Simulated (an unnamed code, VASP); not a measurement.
**One calculation of GaAs4, two programs**

File INCAR:

```
PREC = Accurate
ENCUT = 600
EDIFF = 1E-6
ISMEAR = 0
SIGMA = 0.1
LREAL = False
LASPH = True
NELM = 100
ALGO = Normal
ISIF = 3
LWAVE = False
LCHARG = False
GGA = PE
IBRION = 2
NSW = 100
EDIFFG = -0.01
```

Contents of KPOINTS:

```
Automatic mesh
0
Gamma
  8 8 8
```

Contents of POSCAR:

```
GaAs4
1.0
    4.9946835271      0.0000000000      0.0000000000
    0.0000000000      4.9946835271      0.0000000000
    0.0000000000      0.0000000000      4.9946835271
Ga As
1 4
Direct
    0.5000000000      0.5000000000      0.5000000000
    0.5000000000      0.0000000000      0.0000000000
    0.0000000000      0.5000000000      0.0000000000
    0.0000000000      0.0000000000      0.5000000000
    0.0000000000      0.0000000000      0.0000000000
```

Input for the unnamed code:

```yaml
crystal:
  lattice:
    - [4.9946835271, 0.0, 0.0]
    - [0.0, 4.9946835271, 0.0]
    - [0.0, 0.0, 4.9946835271]
  atoms:
    - { symbol: Ga, position: [0.5, 0.5, 0.5] }
    - { symbol: As, position: [0.5, 0.0, 0.0] }
    - { symbol: As, position: [0.0, 0.5, 0.0] }
    - { symbol: As, position: [0.0, 0.0, 0.5] }
    - { symbol: As, position: [0.0, 0.0, 0.0] }
basis:
  ecutwfc: 420
kpoints:
  mp_grid: { grid: [8, 8, 8] }
hamiltonian:
  xc: pbe
scf:
  occupations: { method: gaussian, width: 0.1 }
output:
  forces: true
  stress: true
  eigenvalues: true
  write_density: true
  write_potential: true
  elf: true
  volumetric_format: npy
relax:
  adjacent_minimum: "off"
  f_tol: 0.01
  max_steps: 80
  cell: { stress_tol: 0.05 }
```

Alike in both runs: task relaxation of cell and atoms; functional PBE; k mesh 8 × 8 × 8; occupations gaussian, width 0.1 eV; no spin polarisation.

```csv
,VASP,unnamed code
version,VASP 6.6.1,unnamed code
potentials or method,"VASP PAW PBE potentials, release 64 (Ga_d, As)","scalar-relativistic, plane waves, PAW"
plane-wave cutoff (eV),600,420
valence electrons in the cell,33,73
```

The unnamed code gave:

* gap on the k mesh at the Fermi level, each at its own relaxed structure (eV): none
* relaxed volume (Å³/atom): 25.16
* relaxed length of the cell vector where the two differ most in proportion (Å): 5.010

Question: Estimate VASP's values.

Answer: gap on the k mesh at the Fermi level, each at its own relaxed structure (eV): none; relaxed volume (Å³/atom): 25.26; relaxed length of the cell vector where the two differ most in proportion (Å): 5.017.

A gap of «none» marks a metal or a gap that the smearing closes. VASP's potentials hold 33 valence electrons a cell and the unnamed code's 73, so a difference there can come from the potentials and not from the codes.

Run times:

- unnamed code: 104 s of wall time on 1 thread of an Intel Xeon at 2.5 GHz (Skylake/Cascade Lake), started by `dft run input.yaml --threads 1 --pin off --max-ram 2560MiB --backend cpu --events-out ev --progress --plain --runs-dir out`.

Each run was timed once on a shared host, so it is rough. The unnamed code's time covers its whole relaxation, of 4 steps. The unnamed code was a development build.
